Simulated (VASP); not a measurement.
A run of VASP 6.6.1 is set up as follows.

Contents of INCAR:

```
PREC = Accurate
ENCUT = 500
EDIFF = 1E-7
ISMEAR = 0
SIGMA = 0.1
LREAL = False
LASPH = True
NELM = 120
ALGO = Normal
ISIF = 3
LWAVE = False
LCHARG = False
GGA = PS
IBRION = 2
NSW = 70
EDIFFG = -0.004
PSTRESS = 750.0
GGA_COMPAT = False
NELMIN = 4
```

The input KPOINTS:

```
regular mesh
0
Gamma
  18 18 18
```

File POSCAR:

```
Hf
1.0
   -1.5830336254      1.5830336254      1.5830336254
    1.5830336254     -1.5830336254      1.5830336254
    1.5830336254      1.5830336254     -1.5830336254
Hf
1
Direct
    0.0000000000      0.0000000000      0.0000000000
```

Potentials or basis: VASP PAW PBE potentials, release 64 (Hf_pv).

The run is started by

```sh
$ cat potpaw_PBE.64/Hf_pv/POTCAR > POTCAR
$ mpirun -np 1 vasp_std > vasp.out
```

(1) Predict the relaxed cell.

(2) Predict the relaxed volume.

(3) Estimate the space group after relaxing (to 0.1 Å).

(4) What does it give for the band gap on the k mesh?

Answers

(1) a = 2.665 Å, b = 2.665 Å, c = 2.665 Å, α = 109.47°, β = 109.47°, γ = 109.47°.

(2) 14.57 Å³/atom.

(3) Im-3m (No. 229).

(4) zero (bands 5 and 6 overlap by 2.89 eV).

Caveat: the cell is relaxed towards a set pressure, so the run minimises the enthalpy, not the energy; the PAW data sets were made with another functional, which shifts forces and pressure a little; spin-orbit coupling is left out, which moves the levels of the heavy elements.

Time and hardware: the PBEsol cell relaxation behind this took 67 s of wall time on one MPI rank of Intel Xeon 8481C. The host was shared with other jobs, which can slow a run.
